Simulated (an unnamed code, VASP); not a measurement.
## VN2 in VASP and in the unnamed code

File INCAR:

```
PREC     = Accurate       # precision mode
ENCUT    = 520            # plane-wave cutoff, eV
EDIFF    = 1E-7           # SCF threshold, eV
ISMEAR   = 0              # smearing method
SIGMA    = 0.15           # smearing width, eV
LREAL    = False          # projectors in reciprocal space
LASPH    = True           # aspherical terms in the spheres
NELM     = 60             # most SCF steps
ALGO     = Normal         # electronic algorithm
ISIF     = 2              # what is computed and relaxed
LWAVE    = False          # write WAVECAR
LCHARG   = False          # write CHGCAR
GGA      = PE             # functional
NBANDS   = 32             # bands
```

Contents of KPOINTS:

```
Automatic mesh
0
Gamma
  16 16 16
```

POSCAR

```
VN2
1.0
   -2.2610164389      2.2610164389      2.3600290217
    2.2610164389     -2.2610164389      2.3600290217
    2.2610164389      2.2610164389     -2.3600290217
V N
2 4
Direct
    0.2500000000      0.2500000000      0.0000000000
    0.7500000000      0.7500000000      0.0000000000
    0.1135731475      0.6135731475      0.7271462950
    0.6135731475      0.8864268525      0.5000000000
    0.8864268525      0.3864268525      0.2728537050
    0.3864268525      0.1135731475      0.5000000000
```

Input for the unnamed code:

```yaml
crystal:
  lattice:
    - [-2.2610164389, 2.2610164389, 2.3600290217]
    - [2.2610164389, -2.2610164389, 2.3600290217]
    - [2.2610164389, 2.2610164389, -2.3600290217]
  atoms:
    - { symbol: V, position: [0.25, 0.25, 0.0] }
    - { symbol: V, position: [0.75, 0.75, 0.0] }
    - { symbol: "N", position: [0.1135731475, 0.6135731475, 0.727146295] }
    - { symbol: "N", position: [0.6135731475, 0.8864268525, 0.5] }
    - { symbol: "N", position: [0.8864268525, 0.3864268525, 0.272853705] }
    - { symbol: "N", position: [0.3864268525, 0.1135731475, 0.5] }
basis:
  ecutwfc: 420
kpoints:
  mp_grid: { grid: [16, 16, 16] }
hamiltonian:
  xc: pbe
scf:
  occupations: { method: gaussian, width: 0.15 }
output:
  forces: true
  stress: true
  eigenvalues: true
```

Change from the starting cell: strain +0.050 along x and y, -0.050 along z, atoms carried along.

Alike in both runs: task single point; functional PBE; k mesh 16 × 16 × 16; occupations gaussian, width 0.15 eV; no spin polarisation.

|  | VASP | unnamed code |
| --- | --- | --- |
| version | VASP 6.6.1 | unnamed code |
| potentials or method | VASP PAW PBE potentials, release 64 (V_sv, N) | scalar-relativistic, plane waves, PAW |
| plane-wave cutoff (eV) | 520 | 420 |
| valence electrons in the cell | 46 | 46 |

VASP gave:

- gap on the k mesh at the Fermi level (eV): none
- pressure (GPa): -14.7
- traceless stress, the component that is largest in VASP (GPa): 41.95
- rms of the force components (eV/Å): 0.251

Estimate the unnamed code's values.

gap on the k mesh at the Fermi level (eV): none; pressure (GPa): -15.3; traceless stress, the component that is largest in VASP (GPa): 42.07; rms of the force components (eV/Å): 0.266.

Atom by atom the forces differ by 0.015 eV/Å (rms over components). A gap of «none» marks a metal or a gap that the smearing closes.

Cost of the runs:

|  | VASP | unnamed code |
| --- | --- | --- |
| wall time | not given | 5.4 s |
| run on | 1 core | 2 threads |
| processor | Intel Xeon Platinum 8488C (Sapphire Rapids) | Intel Xeon 6975P-C (Granite Rapids) |
| launch command | `mpirun -np 1 vasp_std > vasp.out` | `dft run input.yaml --threads 2 --pin off --max-ram 5120MiB --backend cpu --events-out ev --progress --plain --runs-dir out` |

Each time is that of a single run on a shared host, so it is rough. A time includes anything else that the run computed. The unnamed code was a development build.
